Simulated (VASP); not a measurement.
Set up this calculation in VASP 6.6.1, as the native input.

```yaml
Task: single point
Functional: PBE
Dispersion: D3(BJ)
Potentials_or_basis: VASP PAW PBE potentials, release 64 (Ga_d, N)
Cutoff: 520 eV
k_mesh: 9 × 9 × 1
Occupations: gaussian, width 0.05 eV
Spin: no spin polarisation
Dipole_correction: yes
Further_INCAR_settings: ALGO = Normal; EDIFF = 1e-06; NBANDS = 26; NELMDL = -8
```

The structure of GaN lies in POSCAR:

```
GaN
1.0
    3.2065728684      0.0000000000      0.0000000000
   -1.6032864342      2.7769735631      0.0000000000
    0.0000000000      0.0000000000     17.5000000000
Ga N
2 2
Direct
    0.3333333333      0.6666666667      0.2571428571
    0.5000000000      0.6666666667      0.4868571429
    0.6666666667      0.3333333333      0.2571428571
    0.8333333333      0.3333333333      0.4868571429
```

This cell differs from its parent crystal: layers slid over each other.

One way to write it, as run:

INCAR

```
SYSTEM = GaN
  PREC = Accurate
  ENCUT = 520
  EDIFF = 1E-6
  ISMEAR = 0
  SIGMA = 0.05
  LREAL = .False.
  LASPH = .True.
  NELM = 120
  ALGO = Normal
  ISIF = 2
  LWAVE = .False.
  LCHARG = .False.
  LDIPOL = .True.
  IDIPOL = 3
  DIPOL = 0.5 0.5 0.372
  GGA = PE
  IVDW = 12
  NBANDS = 26
  GGA_COMPAT = .False.
  NELMDL = -8
```

KPOINTS

```
Automatic mesh
0
Gamma
  9 9 1
  0 0 0
```

Potentials or basis: VASP PAW PBE potentials, release 64 (Ga_d, N).

The run is started by

```sh
$ cat potpaw_PBE.64/Ga_d/POTCAR potpaw_PBE.64/N/POTCAR > POTCAR
$ mpirun -np 1 vasp_std > vasp.out
```

It gave:

```yaml
Largest_force: 0.052 eV/Å
Band_gap_on_the_k_mesh: 1.74 eV (least direct gap 2.15 eV)
Dispersion_energy_per_atom: -0.120 eV
```

Caveat: the cell differs from its parent crystal (layers slid over each other).

It took 2 min on 1 thread of Intel(R) Xeon(R) Processor (Emerald Rapids), with other jobs on the host, peak memory 0.31 GiB.
